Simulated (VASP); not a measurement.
# PbO2 (P4_2/mnm) in VASP: a series of runs, part 2 of 2

VASP 6.6.1.

## 3. Single point, PBEsol

This run uses another cell than the first one, of 14.21 Å³/atom.

The input, INCAR:

```
ALGO     = Normal         # electronic algorithm
EDIFF    = 1E-6           # SCF threshold, eV
ENCUT    = 520            # plane-wave cutoff, eV
GGA      = PS             # functional
ISIF     = 2              # what is computed and relaxed
ISMEAR   = 0              # smearing method
LASPH    = T              # aspherical terms in the spheres
LCHARG   = F              # write CHGCAR
LREAL    = F              # projectors in reciprocal space
LWAVE    = F              # write WAVECAR
NBANDS   = 35             # bands
NELM     = 100            # most SCF steps
PREC     = Accurate       # precision mode
SIGMA    = 0.1            # smearing width, eV
```

The input, KPOINTS:

```
k-points
0
Gamma
  8 8 10
```

The input, POSCAR:

```
PbO2
1.0
    4.9981688301      0.0000000000      0.0000000000
    0.0000000000      4.9981688301      0.0000000000
    0.0000000000      0.0000000000      3.4118055157
Pb O
2 4
Direct
    0.0000000000      0.0000000000      0.0000000000
    0.5000000000      0.5000000000      0.5000000000
    0.3076319544      0.3076319544      0.0000000000
    0.1923680456      0.8076319544      0.5000000000
    0.8076319544      0.1923680456      0.5000000000
    0.6923680456      0.6923680456      0.0000000000
```

Potentials or basis: VASP PAW PBE potentials, release 64 (Pb_d, O).

Command:

```
$ cat potpaw_PBE.64/Pb_d/POTCAR potpaw_PBE.64/O/POTCAR > POTCAR
$ mpirun -np 1 vasp_std > vasp.out
```

OUTCAR:

```text
EDIFF = 1E-6
   ENCUT = 520
   GGA = PS
   ISIF = 2
   ISMEAR = 0
   LASPH = T
   LREAL = F
   NELM = 100
   PREC = Accurate

 ion  position               nearest neighbor table
   1  0.000  0.000  0.000-   3 2.17   6 2.17   5 2.18   4 2.18   4 2.18   5 2.18   2 3.92   2 3.92
                             2 3.92   2 3.92   2 3.92   2 3.92   2 3.92   2 3.92
   2  0.500  0.500  0.500-   4 2.17   5 2.17   3 2.18   6 2.18   3 2.18   6 2.18   1 3.92   1 3.92
                             1 3.92   1 3.92   1 3.92   1 3.92   1 3.92   1 3.92
   3  0.308  0.308  0.000-   1 2.17   2 2.18   2 2.18
   4  0.192  0.808  0.500-   2 2.17   1 2.18   1 2.18
   5  0.808  0.192  0.500-   2 2.17   1 2.18   1 2.18
   6  0.692  0.692  0.000-   1 2.17   2 2.18   2 2.18

  LATTYP: Found a simple tetragonal cell.
 ALAT       =     4.9981688301
 C/A-ratio  =     0.6826110985

  Lattice vectors:

 A1 = (   4.9981688301,   0.0000000000,   0.0000000000)
 A2 = (   0.0000000000,   4.9981688301,   0.0000000000)
 A3 = (   0.0000000000,   0.0000000000,   3.4118055157)

Analysis of symmetry for initial positions (statically):
=====================================================================
 Subroutine PRICEL returns:
 Original cell was already a primitive cell.

 Routine SETGRP: Setting up the symmetry group for a
 simple tetragonal supercell.

 Subroutine GETGRP returns: Found 16 space group operations
 (whereof  8 operations were pure point group operations)
 out of a pool of 16 trial point group operations.

The static configuration has the point symmetry D_2h.
 The point group associated with its full space group is D_4h.

Analysis of symmetry for dynamics (positions and initial velocities):
=====================================================================
 Subroutine PRICEL returns:
 Original cell was already a primitive cell.

 Routine SETGRP: Setting up the symmetry group for a
 simple tetragonal supercell.

 Subroutine GETGRP returns: Found 16 space group operations
 (whereof  8 operations were pure point group operations)
 out of a pool of 16 trial point group operations.

The dynamic configuration has the point symmetry D_2h.
 The point group associated with its full space group is D_4h.

 Subroutine INISYM returns: Found 16 space group operations
 (whereof  8 operations are pure point group operations),
 and found     1 'primitive' translations

----------------------------------------------------------------------------------------

                                     Primitive cell

  volume of cell :      85.2327

  direct lattice vectors                    reciprocal lattice vectors
     4.998168830  0.000000000  0.000000000     0.200073274  0.000000000  0.000000000
     0.000000000  4.998168830  0.000000000     0.000000000  0.200073274  0.000000000
     0.000000000  0.000000000  3.411805516     0.000000000  0.000000000  0.293099942

  length of vectors
     4.998168830  4.998168830  3.411805516     0.200073274  0.200073274  0.293099942

  position of ions in fractional coordinates (direct lattice)
     0.000000000  0.000000000  0.000000000
     0.500000000  0.500000000  0.500000000
     0.307631954  0.307631954  0.000000000
     0.192368046  0.807631954  0.500000000
     0.807631954  0.192368046  0.500000000
[... 40 lines left out ...]
  0.125000  0.000000  0.000000      4.000000
  0.250000  0.000000  0.000000      4.000000
  0.375000  0.000000  0.000000      4.000000
  0.500000  0.000000  0.000000      2.000000
  0.125000  0.125000  0.000000      4.000000
[... 16 lines left out ...]
  0.375000  0.125000  0.100000     16.000000
  0.500000  0.125000  0.100000      8.000000
 [... further k-points ...]
   k-points           NKPTS =     90   k-points in BZ     NKDIM =     90   number of bands    NBANDS=     35
   number of dos      NEDOS =    301   number of ions     NIONS =      6
   total plane-waves  NPLWV =  44800
   dimension x,y,z NGX =    40 NGY =   40 NGZ =   28
   dimension x,y,z NGXF=    80 NGYF=   80 NGZF=   56
   ions per type =               2   4
   NGX,Y,Z   is equivalent  to a cutoff of  13.30, 13.30, 13.64 a.u.
   NGXF,Y,Z  is equivalent  to a cutoff of  26.61, 26.61, 27.29 a.u.
 SYSTEM =  unknown system
   PREC   = accura    normal or accurate (medium, high low for compatibility)
   ISTART =      0    job   : 0-new  1-cont  2-samecut
   ICHARG =      2    charge: 1-file 2-atom 10-const
   ISPIN  =      1    spin polarized calculation?
   LNONCOLLINEAR =      F non collinear calculations
   LSORBIT =      F    spin-orbit coupling
   LASPH  =      T    aspherical Exc in radial PAW
   ENCUT  =  520.0 eV  38.22 Ry    6.18 a.u.   9.29  9.29  6.34*2*pi/ulx,y,z
   NELM   =    100;   NELMIN=  2; NELMDL= -5     # of ELM steps
   EDIFF  = 0.1E-05   stopping-criterion for ELM
   LREAL  =      F    real-space projection
   EDIFFG = 0.1E-04   stopping-criterion for IOM
   NSW    =      0    number of steps for IOM
   IBRION =     -1    ionic relax: 0-MD 1-quasi-New 2-CG
   NFREE  =      0    steps in history (QN), initial steepest desc. (CG)
   ISIF   =      2    stress and relaxation
   ISYM   =      2    0-nonsym 1-usesym 2-fastsym
   POTIM  = 0.5000    time-step for ionic-motion
   TEBEG  =    0.0;   TEEND  =   0.0 temperature during run
   PSTRESS=    0.0 pullay stress
   NELECT =      52.0000    total number of electrons
   NUPDOWN=      -1.0000    fix difference up-down
   EMIN   =  10.00;   EMAX   =-10.00  energy-range for DOS
   EFERMI =   0.00;   METHOD = LEGACY
   ISMEAR =     0;   SIGMA  =   0.10  broadening in eV -4-tet -1-fermi 0-gaus
   EFERMI_NEDOS =   21; number of points for ismear=-14 and -15
   IALGO  =     38    algorithm
   IMIX   =      4    mixing-type and parameters
     AMIX     =   0.40;   BMIX     =  1.00
     AMIX_MAG =   1.60;   BMIX_MAG =  1.00
  volume/ion in A,a.u.               =      14.21        95.86
  Fermi-wavevector in a.u.,A,eV,Ry     =   1.388483  2.623852 26.230469  1.927885
  Thomas-Fermi vector in A             =   2.512605
   LORBIT       =      0    0 simple, 1 ext, 2 COOP (PROOUT), +10 PAW based schemes
   GGA     = PS    functional components
   LHFCALC =     F    Hartree Fock is set to
   AEXX    =    0.0000 exact exchange contribution
   IVDW    =     0    specifies the selected vdW correction
   LEPSILON=     F    determine dielectric tensor
   LRPA    =     F    only Hartree local field effects (RPA)
 non-spin polarized calculation
 Gauss-broadening in eV      SIGMA  =   0.10
  energy-cutoff  :      520.00
  volume of cell :       85.23
 maximum number of plane-waves:      2317
 NGX is ok and might be reduce to    40

 number of electron      52.0000007 magnetization

 Free energy of the ion-electron system (eV)
  ---------------------------------------------------
  ext. energy  EPLUGINS =         0.00000000
  ---------------------------------------------------
  free energy    TOTEN  =       -34.06733751 eV

  energy without entropy =      -34.06512530  energy(sigma->0) =      -34.06623140

 E-fermi :   4.0677     XC(G=0): -10.8657

 val. band max:        4.0605280774   @ k =   0.0000   0.0000   0.1000
 cond. band min:       4.0680646456   @ k =   0.1250   0.0000   0.0000
 fundamental gap:      0.0075365683
 Fermi energy:         4.0677370247

 k-point     1 :       0.0000    0.0000    0.0000
  band No.  band energies     occupation
      1     -14.1681      2.00000
      2     -14.0511      2.00000
      3     -12.3807      2.00000
      4     -12.3807      2.00000
      5     -11.4574      2.00000
      6     -11.2602      2.00000
[... 901 lines left out ...]
     34      15.4705      0.00000
     35      15.9708      0.00000

 [... further k-points ...]

------------------------ aborting loop because EDIFF is reached ----------------------------------------

  FORCE on cell =-STRESS in cart. coord.  units (eV):
  Direction    XX          YY          ZZ          XY          YZ          ZX
  --------------------------------------------------------------------------------------
  -------------------------------------------------------------------------------------
  Total        0.0789835      0.0789835      0.1608991     -0.0000000      0.0000000      0.0000000
  in kB        1.4847066      1.4847066      3.0245314     -0.0000000      0.0000000      0.0000000
  external PRESSURE =       1.9979815 kB  Pullay stress =       0.0000000 kB

 VOLUME and BASIS-vectors are now :
 -----------------------------------------------------------------------------
  energy-cutoff  :      520.00
  volume of cell :       85.23
      direct lattice vectors                 reciprocal lattice vectors
     4.998168830  0.000000000  0.000000000     0.200073274  0.000000000  0.000000000
     0.000000000  4.998168830  0.000000000     0.000000000  0.200073274  0.000000000
     0.000000000  0.000000000  3.411805516     0.000000000  0.000000000  0.293099942

 POSITION                                       TOTAL-FORCE (eV/Angst)
 -----------------------------------------------------------------------------------
      0.00000      0.00000      0.00000        -0.000000     -0.000000      0.000000
      2.49908      2.49908      1.70590        -0.000000     -0.000000      0.000000
      1.53760      1.53760      0.00000        -0.006987     -0.006987      0.000000
      0.96149      4.03668      1.70590         0.006987     -0.006987      0.000000
      4.03668      0.96149      1.70590        -0.006987      0.006987      0.000000
      3.46057      3.46057      0.00000         0.006987      0.006987      0.000000
 -----------------------------------------------------------------------------------
    total drift:                                0.000000     -0.000000     -0.000000

  FREE ENERGIE OF THE ION-ELECTRON SYSTEM (eV)
  ---------------------------------------------------
  free  energy   TOTEN  =       -34.0673375101 eV

  energy  without entropy=      -34.0651252980  energy(sigma->0) =      -34.06623140
```

It took 94 s on 1 thread of Intel Xeon 6975P-C (Granite Rapids), shared host; peak memory 0.34 GiB.

Results:

- Free energy: -34.0673 eV
- Pressure: 0.2 GPa
- Largest force: 0.010 eV/Å
- Band gap on the k mesh: 0.05 eV (least direct gap 0.08 eV)

Forces on the atoms (eV/Å):
```
Pb   0.000  0.000  0.000
Pb   0.000  0.000  0.000
O   -0.007 -0.007  0.000
O    0.007 -0.007  0.000
O   -0.007  0.007  0.000
O    0.007  0.007  0.000
```

Caveat: the PAW data sets were made with another functional, which shifts forces and pressure a little; spin-orbit coupling is left out, which moves the levels of the heavy elements. A k mesh can miss the band edges.

## 4. Single point, PBEsol

This run uses another cell than the first one, of 14.21 Å³/atom.

The input, INCAR:

```
PREC = Accurate
ENCUT = 520
EDIFF = 1E-7
ISMEAR = 0
SIGMA = 0.01
LREAL = False
LASPH = True
NELM = 60
ALGO = Normal
ISIF = 2
LWAVE = False
LCHARG = False
GGA = PS
NBANDS = 35
```

The input, KPOINTS:

```
Automatic mesh
0
Gamma
  8 8 10
```

POSCAR is that of step 3.

Command:

```
$ cat potpaw_PBE.64/Pb_d/POTCAR potpaw_PBE.64/O/POTCAR > POTCAR
$ mpirun -np 1 vasp_std > vasp.out
```

Wall time 1.7 min (1 thread of Intel Xeon 6975P-C (Granite Rapids), shared host); peak memory 0.34 GiB.

The run converged. Its results:

| Property | Result |
| --- | --- |
| Free energy | -34.0662 eV |
| Pressure | 0.2 GPa |
| Largest force | 0.009 eV/Å |
| Band gap on the k mesh | 0.05 eV (least direct gap 0.08 eV) |

Forces in eV/Å, atoms in the order of the input:
```
Pb   0.000  0.000  0.000
Pb   0.000  0.000  0.000
O   -0.007 -0.007  0.000
O    0.007 -0.007  0.000
O   -0.007  0.007  0.000
O    0.007  0.007  0.000
```

Stress tensor (GPa, compression positive):
```
0.15 0.00 0.00
0.00 0.15 0.00
0.00 0.00 0.30
```

Levels at points of the mesh, in eV from the valence-band top:
```
           k point  band 23  band 24  band 25  band 26  band 27  band 28  band 29  band 30
(0.00, 0.00, 0.00)    -0.59    -0.59    -0.57    -0.57     0.11     4.17     5.75     5.75
(0.50, 0.00, 0.00)    -0.63    -0.63    -0.36    -0.36     2.37     2.37     6.36     6.36
(0.50, 0.50, 0.00)    -0.65    -0.65    -0.45    -0.45     2.77     2.77     6.64     6.64
(0.00, 0.00, 0.50)    -1.09    -1.09    -0.76    -0.76     3.70     3.70     8.75     8.75
(0.50, 0.00, 0.50)    -0.75    -0.75    -0.19    -0.19     4.01     4.01     7.19     7.19
(0.50, 0.50, 0.50)    -0.65    -0.65    -0.49    -0.49     2.77     2.77     8.19     8.19
```

Caveat: the PAW data sets were made with another functional, which shifts forces and pressure a little; spin-orbit coupling is left out, which moves the levels of the heavy elements. A k mesh can miss the band edges.

## 5. Relaxation of cell and atoms, PBEsol

This run uses another cell than the first one, of 14.21 Å³/atom.

The input, INCAR:

```
SYSTEM = PbO2
PREC = Accurate
ENCUT = 600
EDIFF = 1E-7
ISMEAR = 0
SIGMA = 0.1
LREAL = .FALSE.
LASPH = .TRUE.
NELM = 80
ALGO = Normal
ISIF = 3
LWAVE = .FALSE.
LCHARG = .FALSE.
GGA = PS
IBRION = 2
NSW = 100
EDIFFG = -0.002
```

The input, KPOINTS:

```
Automatic mesh
0
G
  8 8 10
  0 0 0
```

POSCAR is that of step 4.

Command:

```
$ cat potpaw_PBE.64/Pb_d/POTCAR potpaw_PBE.64/O/POTCAR > POTCAR
$ mpirun -np 1 vasp_std > vasp.out
```

It took 3.9 min on 1 thread of Intel Xeon 6975P-C (Granite Rapids), shared host; peak memory 0.37 GiB.

The run converged. Its results:

```yaml
Free_energy: -34.0746 eV
Relaxed_volume: 14.22 Å³/atom
Relaxed_cell: a = 4.998 Å, b = 4.998 Å, c = 3.414 Å, α = 90.00°, β = 90.00°, γ = 90.00°
Space_group_after_relaxing_to_0.1_Å: P4_2/mnm (No. 136)
Energy_gained_by_relaxing: 0.0 meV/atom
Ionic_steps: 4
Pressure_after_relaxing: 0.0 GPa
Band_gap_on_the_k_mesh: 0.05 eV (least direct gap 0.09 eV)
```

Final structure:
```
CELL_PARAMETERS angstrom
4.99849 0.00000 0.00000
0.00000 4.99849 0.00000
0.00000 0.00000 3.41399
ATOMIC_POSITIONS crystal
Pb 0.00000 0.00000 0.00000
Pb 0.50000 0.50000 0.50000
O 0.30757 0.30757 0.00000
O 0.19243 0.80757 0.50000
O 0.80757 0.19243 0.50000
O 0.69243 0.69243 0.00000
```

Levels at points of the mesh, in eV from the valence-band top:
```csv
k point,band 23,band 24,band 25,band 26,band 27,band 28,band 29,band 30
"(0.00, 0.00, 0.00)",-0.59,-0.59,-0.57,-0.57,0.11,4.17,5.74,5.74
"(0.50, 0.00, 0.00)",-0.63,-0.63,-0.36,-0.36,2.37,2.37,6.35,6.35
"(0.50, 0.50, 0.00)",-0.65,-0.65,-0.45,-0.45,2.77,2.77,6.64,6.64
"(0.00, 0.00, 0.50)",-1.09,-1.09,-0.76,-0.76,3.69,3.69,8.74,8.74
"(0.50, 0.00, 0.50)",-0.75,-0.75,-0.19,-0.19,4.00,4.00,7.19,7.19
"(0.50, 0.50, 0.50)",-0.65,-0.65,-0.49,-0.49,2.76,2.76,8.19,8.19
```

Caveat: the PAW data sets were made with another functional, which shifts forces and pressure a little; spin-orbit coupling is left out, which moves the levels of the heavy elements. A k mesh can miss the band edges.

## 6. Overview

| task | cell | k mesh | cutoff (eV) | smearing | gap on the mesh (eV) | pressure (GPa) | largest force (eV/Å) |
| --- | --- | --- | --- | --- | --- | --- | --- |
| single point | a = 4.995, b = 4.995, c = 3.409 Å, 6 atoms, atomic positions A | 4 × 4 × 6 | 520 | gaussian 0.1 eV | 0.18 | 0.4 | 0.01 |
| single point | a = 4.998, b = 4.998, c = 3.412 Å, 6 atoms, atomic positions B | 8 × 8 × 10 | 520 | gaussian 0.1 eV | 0.05 | 0.2 | 0.01 |
| single point | a = 4.998, b = 4.998, c = 3.412 Å, 6 atoms, atomic positions B | 8 × 8 × 10 | 520 | gaussian 0.01 eV | 0.05 | 0.2 | 0.01 |
| relaxation of cell and atoms | relaxed from a = 4.998, b = 4.998, c = 3.412 Å, 6 atoms, atomic positions B | 8 × 8 × 10 | 600 | gaussian 0.1 eV | 0.05 | 0.0 | - |

Alike in all rows: level PBEsol; potentials or basis VASP PAW PBE potentials, release 64 (Pb_d, O); no spin polarisation.

Caveats: the PAW data sets were made with another functional, which shifts forces and pressure a little; spin-orbit coupling is left out, which moves the levels of the heavy elements.

Total energies depend on the potentials used, so only differences within one code and one set of settings carry meaning.

The gap in the log of VASP goes by the Fermi energy; the results here count the filled bands.